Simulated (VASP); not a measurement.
A run of VASP 6.6.1 is set up as follows.

INCAR

```
SYSTEM = BaTiO3
ALGO = Normal ; EDIFF = 1E-7
EDIFFG = -0.01 ; ENCUT = 600
GGA_COMPAT = .FALSE. ; IBRION = 2
ISIF = 4 ; ISMEAR = 0
LASPH = .TRUE. ; LCHARG = .FALSE.
LREAL = .FALSE. ; LWAVE = .FALSE.
NELM = 120 ; NELMIN = 4
NSW = 50 ; PREC = Accurate
SIGMA = 0.02
```

File KPOINTS:

```
k-points
0
G
  8 8 8
  0 0 0
```

POSCAR

```
BaTiO3
1.0
    3.8211077677      0.0000000000      0.0000000000
    0.0000000000      3.8211077677      0.0000000000
    0.0000000000      0.0000000000      3.8203140085
Ba Ti O
1 1 3
Direct
    0.5000000000      0.5000000000      0.5721459386
    0.0000000000      0.0000000000      0.0723988601
    0.0000000000      0.5000000000      0.0718147025
    0.5000000000      0.0000000000      0.0718147025
    0.0000000000      0.0000000000      0.5718227862
```

Potentials or basis: VASP PAW LDA potentials, release 64 (Ba_sv, Ti_sv, O).

Launch:

```console
$ cat potpaw_LDA.64/Ba_sv/POTCAR potpaw_LDA.64/Ti_sv/POTCAR potpaw_LDA.64/O/POTCAR > POTCAR
$ mpirun -np 1 vasp_std > vasp.out
```

(1) Estimate the band gap on the k mesh.

Answers

(1) 1.87 eV.

Caveat: the relaxation stopped at its first step, so nothing moved; spin-orbit coupling is left out, which moves the levels of the heavy elements.

Time and hardware: the LDA cell relaxation behind this (5 atoms in its input) took 3.1 min of wall time on one MPI rank of virtual AMD Turin. The host was shared, so the time is rough.
